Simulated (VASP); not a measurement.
A run of VASP 6.6.1 is set up as follows.

File POSCAR:

```
WS2
1.0
    3.1803124565     -0.0159015623      0.0000000000
   -1.6039273852      2.7621821605      0.0000000000
    0.0000000000      0.0000000000     30.8325707176
W S
1 2
Direct
    0.3339508935      0.6666816035      0.2918991116
    0.6663578866      0.3333258649      0.3424757526
    0.6663578866      0.3333258649      0.2413224705
```

Contents of INCAR.step1:

```
PREC = Accurate
ENCUT = 520
EDIFF = 1E-5
ISMEAR = 0
SIGMA = 0.01
LREAL = F
LASPH = T
NELM = 100
ALGO = Normal
ISIF = 2
LWAVE = T
LCHARG = F
LDIPOL = T
IDIPOL = 3
DIPOL = 0.5 0.5 0.292
GGA = PE
NBANDS = 20
KPAR = 2
```

The input INCAR.step2:

```
PREC = Accurate
ENCUT = 520
EDIFF = 1E-6
ISMEAR = 0
SIGMA = 0.01
LREAL = F
LASPH = T
NELM = 100
ALGO = Normal
ISIF = 2
LWAVE = F
LCHARG = F
LDIPOL = T
IDIPOL = 3
DIPOL = 0.5 0.5 0.292
GGA = PE
LHFCALC = T
HFSCREEN = 0.2079
PRECFOCK = Normal
ISTART = 1
NBANDS = 20
KPAR = 2
```

KPOINTS

```
Automatic mesh
0
Gamma
  6 6 1
```

Potentials or basis: VASP PAW PBE potentials, release 64 (W_sv, S).

Command:

```sh
$ cat potpaw_PBE.64/W_sv/POTCAR potpaw_PBE.64/S/POTCAR > POTCAR
$ cp INCAR.step1 INCAR
$ mpirun -np 2 vasp_std > vasp.out
$ cp INCAR.step2 INCAR
$ mpirun -np 2 vasp_std > vasp.out
```

(1) Predict the band gap on the k mesh.

(2) Predict the largest force.

## Answers

(1) 2.29 eV.

(2) 0.252 eV/Å.

Caveat: the cell differs from its parent crystal (shear xy strain -1.0%); the PAW data sets were made with another functional, which shifts forces and pressure a little; spin-orbit coupling is left out, which moves the levels of the heavy elements.

Run time: the HSE06 single point behind this (3 atoms in its input) took 52 min of wall time on 2 MPI ranks of Intel Xeon Platinum 8259CL (Skylake/Cascade Lake). The host was shared with other jobs.
